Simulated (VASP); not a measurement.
Write the native input for VASP 6.6.1 that does the following.

* Task: single point
* Functional: HSE06
* Potentials or basis: VASP PAW PBE potentials, release 64 (Zn, O)
* Cutoff: 520 eV
* k mesh: 8 × 8 × 8
* Occupations: gaussian, width 0.01 eV
* Spin: no spin polarisation
* Dipole correction: no
* Grid for exact exchange (PRECFOCK): Normal
* Further INCAR settings: ALGO = Normal; EDIFF = 1e-06; NBANDS = 16
* Share of exact exchange: 0.25
* Screening parameter: 0.2079 1/Å

Crystal: ZnO.

```
CELL_PARAMETERS angstrom
0.00000 2.01044 2.01044
2.01044 0.00000 2.01044
2.01044 2.01044 0.00000
ATOMIC_POSITIONS crystal
Zn 0.00000 0.00000 0.00000
O 0.50000 0.50000 0.50000
```

This cell differs from its parent crystal: strain -5.8%.

These files were run (other wordings do the same):

POSCAR

```
ZnO
1.0
    0.0000000000      2.0104384674      2.0104384674
    2.0104384674      0.0000000000      2.0104384674
    2.0104384674      2.0104384674      0.0000000000
Zn O
1 1
Direct
    0.0000000000      0.0000000000      0.0000000000
    0.5000000000      0.5000000000      0.5000000000
```

INCAR.step1

```
PREC = Accurate
ENCUT = 520
EDIFF = 1E-5
ISMEAR = 0
SIGMA = 0.01
LREAL = False
LASPH = True
NELM = 100
ALGO = Normal
ISIF = 2
LWAVE = True
GGA = PE
NBANDS = 16
```

INCAR.step2

```
PREC = Accurate
ENCUT = 520
EDIFF = 1E-6
ISMEAR = 0
SIGMA = 0.01
LREAL = False
LASPH = True
NELM = 100
ALGO = Normal
ISIF = 2
LWAVE = False
LCHARG = True
GGA = PE
LHFCALC = True
HFSCREEN = 0.2079
PRECFOCK = Normal
LELF = True
LVHAR = True
ISTART = 1
NBANDS = 16
```

KPOINTS

```
regular mesh
0
Gamma
  8 8 8
```

Potentials or basis: VASP PAW PBE potentials, release 64 (Zn, O).

Launch:

```console
$ cat potpaw_PBE.64/Zn/POTCAR potpaw_PBE.64/O/POTCAR > POTCAR
$ cp INCAR.step1 INCAR
$ mpirun -np 1 vasp_std > vasp.out
$ cp INCAR.step2 INCAR
$ mpirun -np 1 vasp_std > vasp.out
```

Results of the run:

| Item | Value |
| --- | --- |
| Pressure | 55.2 GPa |
| Band gap on the k mesh | 3.81 eV (least direct gap 5.83 eV) |

Caveat: the cell differs from its parent crystal (strain -5.8%); the cell stands under pressure; the structure was generated, so it needn't be the stable form of ZnO; the PAW data sets were made with another functional, which shifts forces and pressure a little.

It took 120 min on 1 thread of Oxide Virtual Turin-like Processor (shared host), peak memory 0.22 GiB.
